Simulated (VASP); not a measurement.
A run of VASP 6.6.1 is set up as follows.

Contents of INCAR:

```
PREC = Accurate ; ENCUT = 600
EDIFF = 1E-6 ; ISMEAR = 0
SIGMA = 0.013000000000000001 ; LREAL = False
LASPH = True ; NELM = 120
ALGO = Normal ; ISIF = 2
LWAVE = False ; LCHARG = True
GGA = PE ; LELF = True
LVHAR = True ; NBANDS = 14
GGA_COMPAT = False
```

File KPOINTS:

```
Automatic mesh
0
Gamma
  11 11 6
```

The input POSCAR:

```
Re
1.0
    2.7608000000      0.0000000000      0.0000000000
   -1.3804000000      2.3909229348      0.0000000000
    0.0000000000      0.0000000000      4.4582000000
Re
2
Direct
    0.6666666667      0.3333333333      0.7500000000
    0.3333333333      0.6666666667      0.2500000000
```

Potentials or basis: VASP PAW PBE potentials, release 64 (Re).

Launch:

```sh
$ cat potpaw_PBE.64/Re/POTCAR > POTCAR
$ mpirun -np 1 vasp_std > vasp.out
```

Question: Predict the band gap on the k mesh.

Answer: Zero (bands 7 and 8 overlap by 3.05 eV).

Question: Predict the pressure.

Answer: 5.5 GPa.

Stress tensor (GPa, compression positive):
```
5.87 0.00 0.00
0.00 5.87 0.00
0.00 0.00 4.89
```

Caveat: the cell stands under pressure; spin-orbit coupling is left out, which moves the levels of the heavy elements.

The PBE single point behind this (2 atoms in its input) needed 23 s of wall time on one MPI rank of AMD EPYC 7R13 (Zen 3). The host was shared, so the time is rough.
